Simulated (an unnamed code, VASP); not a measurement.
**CdS: VASP beside the unnamed code**

```
CELL_PARAMETERS angstrom
-3.82853 3.82853 3.82853
3.82853 -3.82853 3.82853
3.82853 3.82853 -3.82853
ATOMIC_POSITIONS crystal
Cd 0.31720 0.31720 0.31720
Cd 0.00000 0.00000 0.68280
Cd 0.00000 0.68280 0.00000
Cd 0.68280 0.00000 0.00000
S 0.68280 0.68280 0.68280
S 0.00000 0.00000 0.31720
S 0.00000 0.31720 0.00000
S 0.31720 0.00000 0.00000
```

Alike in both runs: task relaxation of cell and atoms; functional PBE; k mesh 4 × 4 × 4; occupations gaussian, width 0.1 eV; no spin polarisation.

```csv
,VASP,unnamed code
version,VASP 6.6.1,unnamed code
potentials or method,"VASP PAW PBE potentials, release 64 (Cd, S), cutoff 600 eV","scalar-relativistic, plane waves, PAW"
valence electrons in the cell,72,104
```

The unnamed code gave:

| Quantity | Value |
| --- | --- |
| gap on the k mesh at the Fermi level, each at its own relaxed structure (eV) | 1.50 |
| relaxed volume (Å³/atom) | 32.97 |
| relaxed cell length with the largest relative difference (Å) | 6.998 |

**Question.** Which values does VASP return?

**Answer.** gap on the k mesh at the Fermi level, each at its own relaxed structure (eV): 1.47; relaxed volume (Å³/atom): 33.22; relaxed cell length with the largest relative difference (Å): 7.015.

VASP's potentials hold 72 valence electrons a cell and the unnamed code's 104, so a difference there can come from the potentials and not from the codes.

Noted on VASP's run: the volume moved by over 15 %.

Cost of the runs:

|  | VASP | unnamed code |
| --- | --- | --- |
| wall time | not given | 49 s |
| run on | 1 core | 1 thread |
| processor | Intel Xeon 6975P-C (Granite Rapids) | Arm Neoverse V1 |
| launch command | `mpirun -np 1 vasp_std > vasp.out` | `dft run input.yaml --threads 1 --pin off --max-ram 2560MiB --backend cpu --events-out ev --progress --plain --runs-dir out` |

Each time is that of a single run on a host shared with other jobs, which can slow it. The unnamed code's time covers its whole relaxation, of 5 steps. The unnamed code was a development build. These times show the scale of the cost.
